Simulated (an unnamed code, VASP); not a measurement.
SiC in VASP and in the unnamed code

INCAR

```
SYSTEM = SiC
PREC     = Accurate       ! precision mode
ENCUT    = 520            ! plane-wave cutoff, eV
EDIFF    = 1E-6           ! SCF threshold, eV
ISMEAR   = 0              ! smearing method
SIGMA    = 0.05           ! smearing width, eV
LREAL    = Auto         
LASPH    = .TRUE.         ! aspherical terms in the spheres
NELM     = 100            ! most SCF steps
ALGO     = Normal         ! electronic algorithm
ISIF     = 2              ! what is computed and relaxed
LWAVE    = .FALSE.        ! write WAVECAR
LCHARG   = .FALSE.        ! write CHGCAR
GGA      = PE             ! functional
NBANDS   = 46             ! bands
```

The input KPOINTS:

```
Automatic mesh
0
G
  9 5 3
  0 0 0
```

The input POSCAR:

```
SiC
1.0
    1.5458832036     -2.6775482513      0.0000000000
    0.0000000000      0.0000000000     -5.0740211774
    9.4040712929      5.1320567331      0.4226659641
Si C
8 8
Direct
    0.4305833333      1.0648531354      0.8333333333
   -0.0069416667      1.0023781354      0.0833333333
    0.4722333333      1.0232031354      0.3333333333
   -0.0485916667      1.0440281354      0.5833333333
   -0.0763583333      0.5717948020      0.9166666667
    0.4861166667      0.5093198020      0.1666666667
   -0.0347083333      0.5301448020      0.4166666667
    0.4444666667      0.5509698020      0.6666666667
    0.4305833333      0.6889801980      0.8333333333
   -0.0069416667      0.6265051980      0.0833333333
    0.4722333333      0.6473301980      0.3333333333
   -0.0485916667      0.6681551980      0.5833333333
   -0.0763583333      0.1959218646      0.9166666667
    0.4861166667      0.1334468646      0.1666666667
   -0.0347083333      0.1542718646      0.4166666667
    0.4444666667      0.1750968646      0.6666666667
```

Input for the unnamed code:

```yaml
crystal:
  lattice:
    - [1.5458832036, -2.6775482513, 0.0]
    - [0.0, 0.0, -5.0740211774]
    - [9.4040712929, 5.1320567331, 0.4226659641]
  atoms:
    - { symbol: Si, position: [0.4305833333, 1.0648531354, 0.8333333333] }
    - { symbol: Si, position: [-0.0069416667, 1.0023781354, 0.0833333333] }
    - { symbol: Si, position: [0.4722333333, 1.0232031354, 0.3333333333] }
    - { symbol: Si, position: [-0.0485916667, 1.0440281354, 0.5833333333] }
    - { symbol: Si, position: [-0.0763583333, 0.571794802, 0.9166666667] }
    - { symbol: Si, position: [0.4861166667, 0.509319802, 0.1666666667] }
    - { symbol: Si, position: [-0.0347083333, 0.530144802, 0.4166666667] }
    - { symbol: Si, position: [0.4444666667, 0.550969802, 0.6666666667] }
    - { symbol: C, position: [0.4305833333, 0.688980198, 0.8333333333] }
    - { symbol: C, position: [-0.0069416667, 0.626505198, 0.0833333333] }
    - { symbol: C, position: [0.4722333333, 0.647330198, 0.3333333333] }
    - { symbol: C, position: [-0.0485916667, 0.668155198, 0.5833333333] }
    - { symbol: C, position: [-0.0763583333, 0.1959218646, 0.9166666667] }
    - { symbol: C, position: [0.4861166667, 0.1334468646, 0.1666666667] }
    - { symbol: C, position: [-0.0347083333, 0.1542718646, 0.4166666667] }
    - { symbol: C, position: [0.4444666667, 0.1750968646, 0.6666666667] }
basis:
  ecutwfc: 420
kpoints:
  mp_grid: { grid: [9, 5, 3] }
hamiltonian:
  xc: pbe
scf:
  occupations: { method: gaussian, width: 0.05 }
output:
  forces: true
  stress: true
  eigenvalues: true
```

Alike in both runs: task single point; functional PBE; k mesh 9 × 5 × 3; occupations gaussian, width 0.05 eV; no spin polarisation.

```csv
,VASP,unnamed code
version,VASP 6.6.1,unnamed code
potentials or method,"VASP PAW PBE potentials, release 64 (Si, C)","scalar-relativistic, plane waves, PAW"
plane-wave cutoff (eV),520,420
valence electrons in the cell,64,64
```

|  | VASP | unnamed code | unnamed code less VASP |
| --- | --- | --- | --- |
| gap on the k mesh at the Fermi level (eV) | 1.98 | 1.98 | +0.003 |
| least direct gap on the mesh (eV) | 2.48 | 2.48 | +0.003 |
| pressure (GPa) | 0.2 | 0.2 | +0.06 |
| traceless stress, the component that is largest in VASP (GPa) | -5.55 | -5.54 | +0.009 |
| rms of the force components (eV/Å) | 0.601 | 0.602 | +0.0009 |

Atom by atom the forces differ by 0.004 eV/Å (rms over components). With one functional, cell and mesh, what is left measures potentials, basis and numerics.

Run times:

- unnamed code: 13 s of wall time on 2 threads of an Intel Xeon 6975P-C (Granite Rapids), started by `dft run input.yaml --threads 2 --pin off --max-ram 5120MiB --backend cpu --events-out ev --progress --plain --runs-dir out`.

Each run was timed once on a host shared with other jobs, which can slow it. A run may also have computed things that aren't shown. The unnamed code was a development build. These times show the scale of the cost.
